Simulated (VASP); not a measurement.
A run of VASP 6.6.1:

The input INCAR:

```
PREC = Accurate
ENCUT = 750
EDIFF = 1E-6
ISMEAR = 1
SIGMA = 0.2
LREAL = False
LASPH = True
NELM = 120
ALGO = Normal
ISIF = 2
LWAVE = False
LCHARG = False
GGA = PS
NBANDS = 10
GGA_COMPAT = False
```

The input KPOINTS:

```
regular mesh
0
Gamma
  13 13 7
```

File POSCAR:

```
Li
1.0
    3.1006300000      0.0000000000      0.0000000000
   -1.5503150000      2.6852243167      0.0000000000
    0.0000000000      0.0000000000      5.0930000000
Li
2
Direct
    0.3333333333      0.6666666667      0.2500000000
    0.6666666667      0.3333333333      0.7500000000
```

Potentials or basis: VASP PAW PBE potentials, release 64 (Li_sv).

Run with:

```bash
$ cat potpaw_PBE.64/Li_sv/POTCAR > POTCAR
$ mpirun -np 1 vasp_std > vasp.out
```

Hardware: 1 thread of Intel(R) Xeon(R) Processor (Emerald Rapids) (shared host).

Estimate the wall time of this run.

It took 80 s on 1 thread of Intel(R) Xeon(R) Processor (Emerald Rapids), on a shared host, peak memory 0.19 GiB. Counts: scf iterations 11, k points 84.
